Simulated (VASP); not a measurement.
# SnTeSe in VASP: a series of runs

The runs below take SnTeSe through single point, with LDA, PBEsol.

Program: VASP 6.6.1. These are calculated values, not measurements. Logs are shortened: lines on timing, memory, paths and dates and some standing lists are left out, and cuts for length are marked.

## Step 1: The cell of the first run

The cell holds a slab with vacuum, 3 atoms: a = 3.873 Å, b = 3.873 Å, c = 30.337 Å, α = 90.00°, β = 90.00°, γ = 120.00°.

## Step 2: Single point, LDA

File INCAR:

```
SYSTEM = SnTeSe
PREC     = Accurate       ! precision mode
ENCUT    = 520            ! plane-wave cutoff, eV
EDIFF    = 1E-6           ! SCF threshold, eV
ISMEAR   = -1             ! smearing method
SIGMA    = 0.02           ! smearing width, eV
LREAL    = .False.        ! projectors in reciprocal space
LASPH    = .True.         ! aspherical terms in the spheres
NELM     = 100            ! most SCF steps
ALGO     = Normal         ! electronic algorithm
ISIF     = 2              ! what is computed and relaxed
LWAVE    = .False.        ! write WAVECAR
LCHARG   = .False.        ! write CHGCAR
LDIPOL   = .True.       
IDIPOL   = 3            
DIPOL    = 0.5 0.5 0.297
GGA      = CA             ! functional
NBANDS   = 20             ! bands
```

File KPOINTS:

```
regular mesh
0
Gamma
  6 6 1
  0 0 0
```

File POSCAR:

```
SnTeSe
1.0
    3.8732402149      0.0000000000      0.0000000000
   -1.9366201075      3.3543244211      0.0000000000
    0.0000000000      0.0000000000     30.3372957568
Sn Se Te
1 1 1
Direct
    0.0000000000      0.0000000000      0.3000700772
    0.3333333333      0.6666666667      0.3507911112
    0.6666666667      0.3333333333      0.2391324425
```

Potentials or basis: VASP PAW LDA potentials, release 64 (Sn_d, Se, Te).

The run is started by

```sh
$ cat potpaw_LDA.64/Sn_d/POTCAR potpaw_LDA.64/Se/POTCAR potpaw_LDA.64/Te/POTCAR > POTCAR
$ mpirun -np 1 vasp_std > vasp.out
```

OUTCAR:

```text
SYSTEM = SnTeSe
   PREC = Accurate
   ENCUT = 520
   EDIFF = 1E-6
   ISMEAR = -1
   LREAL = .False.
   LASPH = .True.
   NELM = 100
   ISIF = 2
   GGA = CA

 ion  position               nearest neighbor table
   1  0.000  0.000  0.300-   2 2.71   2 2.71   2 2.71   3 2.90   3 2.90   3 2.90
   2  0.333  0.667  0.351-   1 2.71   1 2.71   1 2.71
   3  0.667  0.333  0.239-   1 2.90   1 2.90   1 2.90

  LATTYP: Found a hexagonal cell.
 ALAT       =     3.8732402149
 C/A-ratio  =     7.8325366034

  Lattice vectors:

 A1 = (   3.8732402149,   0.0000000000,   0.0000000000)
 A2 = (  -1.9366201075,   3.3543244211,   0.0000000000)
 A3 = (   0.0000000000,   0.0000000000,  30.3372957568)

Analysis of symmetry for initial positions (statically):
=====================================================================
 Subroutine PRICEL returns:
 Original cell was already a primitive cell.

 Routine SETGRP: Setting up the symmetry group for a
 hexagonal supercell.

 Subroutine GETGRP returns: Found  6 space group operations
 (whereof  6 operations were pure point group operations)
 out of a pool of 24 trial point group operations.

The static configuration has the point symmetry C_3v.

Analysis of symmetry for dynamics (positions and initial velocities):
=====================================================================
 Subroutine PRICEL returns:
 Original cell was already a primitive cell.

 Routine SETGRP: Setting up the symmetry group for a
 hexagonal supercell.

 Subroutine GETGRP returns: Found  6 space group operations
 (whereof  6 operations were pure point group operations)
 out of a pool of 24 trial point group operations.

The dynamic configuration has the point symmetry C_3v.

 Subroutine INISYM returns: Found  6 space group operations
 (whereof  6 operations are pure point group operations),
 and found     1 'primitive' translations

----------------------------------------------------------------------------------------

                                     Primitive cell

  volume of cell :     394.1453

  direct lattice vectors                    reciprocal lattice vectors
     3.873240215  0.000000000  0.000000000     0.258181766  0.149061312  0.000000000
    -1.936620108  3.354324421  0.000000000     0.000000000  0.298122625  0.000000000
     0.000000000  0.000000000 30.337295757     0.000000000  0.000000000  0.032962727

  length of vectors
     3.873240215  3.873240215 30.337295757     0.298122625  0.298122625  0.032962727

  position of ions in fractional coordinates (direct lattice)
     0.000000000  0.000000000  0.300070077
     0.333333333  0.666666667  0.350791111
     0.666666667  0.333333333  0.239132443

  ion indices of the primitive-cell ions
   primitive index   ion index
                 1           1
                 2           2
                 3           3

----------------------------------------------------------------------------------------

 KPOINTS: regular mesh

Automatic generation of k-mesh.
 Grid dimensions read from file:
 generate k-points for:    6    6    1

 Generating k-lattice:

  Cartesian coordinates                     Fractional coordinates (reciprocal lattice)
     0.043030294  0.024843552  0.000000000     0.166666667 -0.000000000  0.000000000
     0.000000000  0.049687104  0.000000000     0.000000000  0.166666667  0.000000000
     0.000000000  0.000000000  0.032962727     0.000000000  0.000000000  1.000000000

  Length of vectors
     0.049687104  0.049687104  0.032962727

  Shift w.r.t. Gamma in fractional coordinates (k-lattice)
     0.000000000  0.000000000  0.000000000

 Subroutine IBZKPT returns following result:
 ===========================================

 Found      7 irreducible k-points:

 Following reciprocal coordinates:
            Coordinates               Weight
  0.000000  0.000000  0.000000      1.000000
  0.166667  0.000000  0.000000      6.000000
  0.333333  0.000000  0.000000      6.000000
  0.500000 -0.000000  0.000000      3.000000
  0.166667  0.166667  0.000000      6.000000
  0.333333  0.166667  0.000000     12.000000
  0.333333  0.333333  0.000000      2.000000
   k-points           NKPTS =      7   k-points in BZ     NKDIM =      7   number of bands    NBANDS=     20
   number of dos      NEDOS =    301   number of ions     NIONS =      3
   total plane-waves  NPLWV = 216000
   dimension x,y,z NGX =    30 NGY =   30 NGZ =  240
   dimension x,y,z NGXF=    60 NGYF=   60 NGZF=  480
   ions per type =               1   1   1
   NGX,Y,Z   is equivalent  to a cutoff of  12.88, 12.88, 13.15 a.u.
   NGXF,Y,Z  is equivalent  to a cutoff of  25.75, 25.75, 26.30 a.u.
 SYSTEM =  SnTeSe
   PREC   = accura    normal or accurate (medium, high low for compatibility)
   ISTART =      0    job   : 0-new  1-cont  2-samecut
   ICHARG =      2    charge: 1-file 2-atom 10-const
   ISPIN  =      1    spin polarized calculation?
   LNONCOLLINEAR =      F non collinear calculations
   LSORBIT =      F    spin-orbit coupling
   LASPH  =      T    aspherical Exc in radial PAW
   ENCUT  =  520.0 eV  38.22 Ry    6.18 a.u.   7.20  7.20 56.41*2*pi/ulx,y,z
   NELM   =    100;   NELMIN=  2; NELMDL= -5     # of ELM steps
   EDIFF  = 0.1E-05   stopping-criterion for ELM
   LREAL  =      F    real-space projection
   EDIFFG = 0.1E-04   stopping-criterion for IOM
   NSW    =      0    number of steps for IOM
   IBRION =     -1    ionic relax: 0-MD 1-quasi-New 2-CG
   NFREE  =      0    steps in history (QN), initial steepest desc. (CG)
   ISIF   =      2    stress and relaxation
   ISYM   =      2    0-nonsym 1-usesym 2-fastsym
   POTIM  = 0.5000    time-step for ionic-motion
   TEBEG  =    0.0;   TEEND  =   0.0 temperature during run
   PSTRESS=    0.0 pullay stress
   NELECT =      26.0000    total number of electrons
   NUPDOWN=      -1.0000    fix difference up-down
   EMIN   =  10.00;   EMAX   =-10.00  energy-range for DOS
   EFERMI =   0.00;   METHOD = LEGACY
   ISMEAR =    -1;   SIGMA  =   0.02  broadening in eV -4-tet -1-fermi 0-gaus
   EFERMI_NEDOS =   21; number of points for ismear=-14 and -15
   IALGO  =     38    algorithm
   IMIX   =      4    mixing-type and parameters
     AMIX     =   0.40;   BMIX     =  1.00
     AMIX_MAG =   1.60;   BMIX_MAG =  1.00
  volume/ion in A,a.u.               =     131.38       886.61
  Fermi-wavevector in a.u.,A,eV,Ry     =   0.661476  1.250008  5.953229  0.437550
  Thomas-Fermi vector in A             =   1.734246
   LORBIT       =      0    0 simple, 1 ext, 2 COOP (PROOUT), +10 PAW based schemes
   GGA     = CA    functional components
   LHFCALC =     F    Hartree Fock is set to
   AEXX    =    0.0000 exact exchange contribution
   IVDW    =     0    specifies the selected vdW correction
   LEPSILON=     F    determine dielectric tensor
   LRPA    =     F    only Hartree local field effects (RPA)
 non-spin polarized calculation
  energy-cutoff  :      520.00
  volume of cell :      394.15
 maximum number of plane-waves:     10659
 NGX is ok and might be reduce to    30
   NGX = 15   NGY = 15   NGZ =113

 dipolmoment           0.000000      0.000000     -0.000789 electrons x Angstroem

 number of electron      26.0000003 magnetization

 dipolmoment           0.000000      0.000000      0.025189 electrons x Angstroem

 Free energy of the ion-electron system (eV)
  ---------------------------------------------------
  ext. energy  EPLUGINS =         0.00000000
  ---------------------------------------------------
  free energy    TOTEN  =       -12.75848231 eV

  energy without entropy =      -12.75547589  energy(sigma->0) =      -12.75697910

 E-fermi :  -2.9679     XC(G=0):  -2.4706

 val. band max:       -3.0000772872   @ k =   0.1667   0.0000   0.0000
 cond. band min:      -2.7796455443   @ k =   0.0000   0.0000   0.0000
 fundamental gap:      0.2204317429
 Fermi energy:        -2.9678914993

 k-point     1 :       0.0000    0.0000    0.0000
  band No.  band energies     occupation
      1     -24.6096      2.00000
      2     -24.6096      2.00000
      3     -24.5675      2.00000
      4     -24.5603      2.00000
      5     -24.5603      2.00000
      6     -16.8774      2.00000
[... 12 lines left out ...]
     19       2.0818      0.00000
     20       2.3143      0.00000

 k-point     2 :       0.1667    0.0000    0.0000
  band No.  band energies     occupation
      1     -24.6189      2.00000
      2     -24.6017      2.00000
      3     -24.5666      2.00000
      4     -24.5601      2.00000
      5     -24.5589      2.00000
      6     -16.6296      2.00000
[... 12 lines left out ...]
     19       2.5126      0.00000
     20       2.7376      0.00000

 k-point     3 :       0.3333    0.0000    0.0000
  band No.  band energies     occupation
      1     -24.6402      2.00000
      2     -24.5914      2.00000
      3     -24.5762      2.00000
      4     -24.5504      2.00000
      5     -24.5455      2.00000
      6     -16.0169      2.00000
[... 12 lines left out ...]
     19       3.0361      0.00000
     20       3.5710      0.00000

 k-point     4 :       0.5000   -0.0000    0.0000
  band No.  band energies     occupation
      1     -24.6515      2.00000
      2     -24.5892      2.00000
      3     -24.5805      2.00000
      4     -24.5432      2.00000
      5     -24.5379      2.00000
      6     -15.6115      2.00000
[... 12 lines left out ...]
     19       4.3812      0.00000
     20       4.5917      0.00000

 k-point     5 :       0.1667    0.1667    0.0000
  band No.  band energies     occupation
      1     -24.6296      2.00000
      2     -24.5981      2.00000
      3     -24.5701      2.00000
      4     -24.5599      2.00000
      5     -24.5467      2.00000
      6     -16.1926      2.00000
[... 12 lines left out ...]
     19       3.0478      0.00000
     20       3.3875      0.00000

 k-point     6 :       0.3333    0.1667    0.0000
  band No.  band energies     occupation
      1     -24.6401      2.00000
      2     -24.5987      2.00000
      3     -24.5734      2.00000
      4     -24.5515      2.00000
      5     -24.5389      2.00000
      6     -15.6338      2.00000
[... 12 lines left out ...]
     19       3.9128      0.00000
     20       4.4869      0.00000

 k-point     7 :       0.3333    0.3333    0.0000
  band No.  band energies     occupation
      1     -24.6269      2.00000
      2     -24.6147      2.00000
      3     -24.5603      2.00000
      4     -24.5601      2.00000
      5     -24.5404      2.00000
      6     -15.4275      2.00000
[... 12 lines left out ...]
     19       4.6234      0.00000
     20       4.9755      0.00000

------------------------ aborting loop because EDIFF is reached ----------------------------------------

 vacuum level on the upper side and lower side of the slab       (xc-potential included)         0.166        -0.179

  FORCE on cell =-STRESS in cart. coord.  units (eV):
  Direction    XX          YY          ZZ          XY          YZ          ZX
  --------------------------------------------------------------------------------------
  -------------------------------------------------------------------------------------
  Total        0.0719865      0.0719865      0.0870746     -0.0000000      0.0000000      0.0000000
  in kB        0.2926210      0.2926210      0.3539530     -0.0000000      0.0000000      0.0000000
  external PRESSURE =       0.3130650 kB  Pullay stress =       0.0000000 kB

 VOLUME and BASIS-vectors are now :
 -----------------------------------------------------------------------------
  energy-cutoff  :      520.00
  volume of cell :      394.15
      direct lattice vectors                 reciprocal lattice vectors
     3.873240215  0.000000000  0.000000000     0.258181766  0.149061312  0.000000000
    -1.936620108  3.354324421  0.000000000     0.000000000  0.298122625  0.000000000
     0.000000000  0.000000000 30.337295757     0.000000000  0.000000000  0.032962727

 POSITION                                       TOTAL-FORCE (eV/Angst)
 -----------------------------------------------------------------------------------
      0.00000      0.00000      9.10331        -0.000000      0.000000      0.002148
     -0.00000      2.23622     10.64205         0.000000      0.000000      0.028539
      1.93662      1.11811      7.25463         0.000000      0.000000     -0.030687
 -----------------------------------------------------------------------------------
    total drift:                               -0.000000     -0.000000     -0.000116

  FREE ENERGIE OF THE ION-ELECTRON SYSTEM (eV)
  ---------------------------------------------------
  free  energy   TOTEN  =       -12.7584823054 eV

  energy  without entropy=      -12.7554758905  energy(sigma->0) =      -12.75697910

 vacuum level on the upper side and lower side of the slab         2.507         2.156
```

Wall time 69 s (1 thread of Intel Xeon 6975P-C (Granite Rapids), shared host); peak memory 0.4 GiB.

Results:

| Quantity | Value |
| --- | --- |
| Free energy | -12.7585 eV |
| Largest force | 0.031 eV/Å |
| Band gap on the k mesh | zero (bands 13 and 14 overlap by 0.41 eV) |

Forces in eV/Å, atoms in the order of the input:
```
Sn   0.000  0.000  0.002
Se   0.000  0.000  0.029
Te   0.000  0.000 -0.031
```

Levels at points of the mesh, in eV from the Fermi level:
```tsv
k point	band 11	band 12	band 13	band 14	band 15	band 16
(0.00, 0.00, 0.00)	-1.23	0.19	0.19	0.74	2.83	3.64
(0.50, 0.00, 0.00)	-2.75	-1.44	-0.63	-0.22	3.18	3.93
```

Caveat: spin-orbit coupling is left out, which moves the levels of the heavy elements.

## Step 3: Single point, PBEsol

This run uses another cell than the first one.

File INCAR:

```
ALGO = Normal
DIPOL = 0.5 0.5 0.297
EDIFF = 1E-6
ENCUT = 520
GGA = PS
IDIPOL = 3
ISIF = 2
ISMEAR = -1
LASPH = True
LCHARG = False
LDIPOL = True
LREAL = False
LWAVE = False
NBANDS = 20
NELM = 100
PREC = Accurate
SIGMA = 0.02
```

File KPOINTS:

```
k-points
0
Gamma
  6 6 1
```

File POSCAR:

```
SnTeSe
1.0
    3.9059463895      0.0000000000      0.0000000000
   -1.9529731948      3.3826487992      0.0000000000
    0.0000000000      0.0000000000     30.3372957568
Sn Se Te
1 1 1
Direct
    0.0000000000      0.0000000000      0.3000770572
    0.3333333333      0.6666666667      0.3511217164
    0.6666666667      0.3333333333      0.2387948573
```

Potentials or basis: VASP PAW PBE potentials, release 64 (Sn_d, Se, Te).

The run is started by

```sh
$ cat potpaw_PBE.64/Sn_d/POTCAR potpaw_PBE.64/Se/POTCAR potpaw_PBE.64/Te/POTCAR > POTCAR
$ mpirun -np 1 vasp_std > vasp.out
```

Wall time 87 s (1 thread of Intel Xeon 6975P-C (Granite Rapids), shared host); peak memory 0.51 GiB.

Results (log left out):

| Property | Result |
| --- | --- |
| Free energy | -12.0736 eV |
| Largest force | 0.022 eV/Å |
| Band gap on the k mesh | zero (bands 13 and 14 overlap by 0.37 eV) |

Forces in eV/Å, atoms in the order of the input:
```
Sn   0.000  0.000  0.004
Se   0.000  0.000  0.018
Te   0.000  0.000 -0.022
```

Levels at points of the mesh, in eV from the Fermi level:
| k point | band 9 | band 10 | band 11 | band 12 | band 13 | band 14 | band 15 | band 16 | band 17 | band 18 |
| --- | --- | --- | --- | --- | --- | --- | --- | --- | --- | --- |
| (0.00, 0.00, 0.00) | -1.90 | -1.20 | -1.20 | 0.18 | 0.18 | 0.76 | 2.81 | 3.65 | 3.65 | 4.61 |
| (0.50, 0.00, 0.00) | -4.93 | -2.94 | -2.67 | -1.39 | -0.61 | -0.18 | 3.21 | 3.99 | 4.39 | 4.65 |

Caveat: the PAW data sets were made with another functional, which shifts forces and pressure a little; spin-orbit coupling is left out, which moves the levels of the heavy elements.
